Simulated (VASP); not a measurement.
Set up this calculation in VASP 6.6.1, as the native input.

```yaml
Task: single point
Functional: PBE
Potentials_or_basis: VASP PAW PBE potentials, release 64 (Cu, Si, O)
Cutoff: 520 eV
k_mesh: 2 × 2 × 2, shifted
Occupations: gaussian, width 0.01 eV
Spin: collinear spin
Dipole_correction: no
Further_INCAR_settings: LREAL = Auto; ALGO = Normal; EDIFF = 1e-06; NBANDS = 166
```

The structure of CuSi15O32 (a cell with a defect) lies in POSCAR:

```
CuSi15O32
1.0
    5.0832710556      5.0832710556     -7.0988987737
   -5.0832710556      5.0832710556      7.0988987737
    5.0832710556     -5.0832710556      7.0988987737
Cu Si O
1 15 32
Direct
    0.7329730370      0.6164865185      0.6164865185
    0.6920990047      0.0960495024      0.0960495024
    0.1964572269      0.0958645988      0.5975505614
    0.1964572269      0.6005926281      0.0989066655
    0.5065798434      0.4673541809      0.7638743207
    0.4902051344      0.9751948940      0.2702675815
    1.0175845038      0.9950806776      0.7889840394
   -0.0135093391      0.4729225251      0.2645123144
    0.5065798434      0.5392256625      0.2427055227
    0.4902051344      0.0150102405      0.7199375529
   -0.0135093391      0.0135681358      0.2219783465
    1.0175845038      0.5225038262      0.7286004644
    0.3038285087      0.1629084073      0.1649723724
    0.3038285087      0.6409201014      0.6388561364
    0.7838255933      0.6419127967      0.1419127967
    0.7857262824      0.1428631412      0.6428631412
    0.8790347952      0.5685066940      0.6028482468
    0.8183961306      0.0336212702      0.1128991430
    0.3211323647      0.0337009466      0.6090993282
    0.3241074182      0.5378407730      0.1191056787
    0.1540048744      0.5242305058      0.4507937960
    0.2049694907      0.0868084422      0.9728191610
    0.6596190893      0.0280306598      0.4561960720
    0.6559818356      0.5216548446      0.9572523642
    0.8790347952      0.8105281012      0.7761865484
    0.8183961306      0.2847748604      0.2054969876
    0.3241074182      0.2862666453      0.7050017395
    0.3211323647      0.7874314181      0.2120330364
    0.4528501698      0.3567387435      0.2231587721
    0.4176768808      0.8291262542      0.6528776533
    0.9151751900      0.8277022759      0.1569247284
    0.9186827690      0.3294024489      0.6610809104
    0.1540048744      0.1297743686      0.2032110784
    0.2049694907      0.6181610485      0.7321503297
    0.6559818356      0.6343269910      0.1987294714
    0.6596190893      0.1315884295      0.7034230174
    0.5916188780      0.6364346658      0.4261756906
    0.5592853806      0.0698573620      0.9064027300
    0.0571166163      0.0680218409      0.4091558848
    0.0718902798      0.5798362389      0.9092648861
    0.4528501698      0.5961114264      0.7296913978
    0.4176768808      0.0885506266      0.2647992275
    0.9186827690      0.0892803200      0.7576018585
    0.9151751900      0.5874729142      0.2582504616
    0.5916188780      0.4551842122      0.6654431874
    0.5592853806      0.9894280187      0.1528826507
    0.0718902798      0.9920540408      0.6626253937
    0.0571166163      0.4890947754      0.1479607315
```

The input as run:

INCAR

```
SYSTEM = CuSi15O32
PREC = Accurate
ENCUT = 520
EDIFF = 1E-6
ISMEAR = 0
SIGMA = 0.01
LREAL = Auto
LASPH = .True.
NELM = 150
ALGO = Normal
ISIF = 2
LWAVE = .False.
LCHARG = .True.
ISPIN = 2
MAGMOM = 2 0 0 0 0 0 0 0 0 0 0 0 0 0 0 0 0 0 0 0 0 0 0 0 0 0 0 0 0 0 0 0 0 0 0 0 0 0 0 0 0 0 0 0 0 0 0 0
LORBIT = 11
LMAXMIX = 4
GGA = PE
LELF = .True.
LVHAR = .True.
NBANDS = 166
LUSENCCL = .False.
```

KPOINTS

```
Automatic mesh
0
Gamma
  2 2 2
  0.5 0.5 0.5
```

Potentials or basis: VASP PAW PBE potentials, release 64 (Cu, Si, O).

Command:

```sh
$ cat potpaw_PBE.64/Cu/POTCAR potpaw_PBE.64/Si/POTCAR potpaw_PBE.64/O/POTCAR > POTCAR
$ mpirun -np 1 vasp_std > vasp.out
```

It gave:

```
Pressure                                              : 0.3 GPa
Largest force                                         : 0.089 eV/Å
Band gap on the k mesh                                : 0.44 eV
Net moment                                            : 3.00 μB per cell
Site moments                                          : Cu +1.03; Si -0.00, +0.00 (each value once); O +0.36, +0.00, +0.03, +0.01, +0.02, +0.34 (each value once) μB
Valence electrons inside the program's atomic spheres : Cu 9.90; Si 1.61, 1.63, 1.62 (each value once); O 5.04, 5.24, 5.22, 5.23 (each value once)
```

Wall time 4.3 min on 1 × NVIDIA H100 80GB with 1 thread of Intel Xeon 8481C, on a shared host, peak memory 2 GiB.
